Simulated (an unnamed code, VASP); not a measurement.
**Two plane-wave programs on Lu**

The input INCAR:

```
SYSTEM = Lu
ALGO     = Normal         ! electronic algorithm
EDIFF    = 1E-6           ! SCF threshold, eV
ENCUT    = 520            ! plane-wave cutoff, eV
GGA      = CA             ! functional
ISIF     = 2              ! what is computed and relaxed
ISMEAR   = -1             ! smearing method
LASPH    = .TRUE.         ! aspherical terms in the spheres
LCHARG   = .FALSE.        ! write CHGCAR
LREAL    = .FALSE.        ! projectors in reciprocal space
LWAVE    = .FALSE.        ! write WAVECAR
NBANDS   = 18             ! bands
NELM     = 60             ! most SCF steps
PREC     = Accurate       ! precision mode
SIGMA    = 0.1            ! smearing width, eV
```

Contents of KPOINTS:

```
k-points
0
G
  14 14 14
  0 0 0
```

The input POSCAR:

```
Lu
1.0
   -1.4129347994      1.4129347994      1.4129347994
    1.4129347994     -1.4129347994      1.4129347994
    1.4129347994      1.4129347994     -1.4129347994
Lu
1
Direct
    0.0000000000      0.0000000000      0.0000000000
```

Input for the unnamed code:

```yaml
crystal:
  lattice:
    - [-1.4129347994, 1.4129347994, 1.4129347994]
    - [1.4129347994, -1.4129347994, 1.4129347994]
    - [1.4129347994, 1.4129347994, -1.4129347994]
  atoms:
    - { symbol: Lu, position: [0.0, 0.0, 0.0] }
kpoints:
  mp_grid: { grid: [14, 14, 14] }
  band_path:
    path:
      - [0.0, 0.0, 0.0]
      - [0.5, -0.5, 0.5]
      - [0.0, 0.0, 0.5]
      - [0.0, 0.0, 0.0]
      - [0.25, 0.25, 0.25]
      - [0.5, -0.5, 0.5]
      - [0.25, 0.25, 0.25]
      - [0.0, 0.0, 0.5]
    npoints: 8
scf:
  occupations: { method: fermi_dirac, width: 0.1 }
hamiltonian:
  xc: lda
  pseudopotentials: { kind: paw }
output:
  forces: true
  stress: true
  eigenvalues: true
  populations: true
  dos: { projected: true, de: 0.2, e_range: [-14, 8] }
```

Change from the starting cell: volume scaled by 0.43, PAW files.

Alike in both runs: task single point; functional LDA; k mesh 14 × 14 × 14; occupations fermi-dirac, width 0.1 eV; no spin polarisation.

|  | VASP | unnamed code |
| --- | --- | --- |
| version | VASP 6.6.1 | unnamed code |
| potentials or method | VASP PAW PBE potentials, release 64 (Lu) | PAW with the unnamed code's default frozen-core files, scalar-relativistic |
| plane-wave cutoff (eV) | 520 | 420 |
| valence electrons in the cell | 25 | 25 |

```tsv
	VASP	unnamed code	unnamed code less VASP
pressure (GPa)	194.1	188.1	-5.96
```

VASP's potentials were made for PBE, not for LDA. LDA's correlation is that of Perdew and Zunger in VASP and of Perdew and Wang (1992) in the unnamed code. Both programs put the cell under a high pressure, so it lies far from rest at this level.

Spin-orbit coupling is off throughout. Noted on VASP's run: the cell as given lies far from equilibrium.

How long it took:

|  | unnamed code | VASP |
| --- | --- | --- |
| wall time | 2.8 s | not given |
| run on | 1 thread | 1 core |
| processor | Arm Neoverse V2 | AMD EPYC 7R43 (Zen 3) |
| launch command | `dft run input.yaml --threads 1 --pin off --max-ram 2048MiB --backend cpu --events-out ev --progress --plain --runs-dir out` | `mpirun -np 1 vasp_std > vasp.out` |

Each time is that of a single run on a shared host, so it is rough. A run may also have computed things that aren't shown. The unnamed code was a development build. These times show the scale of the cost.
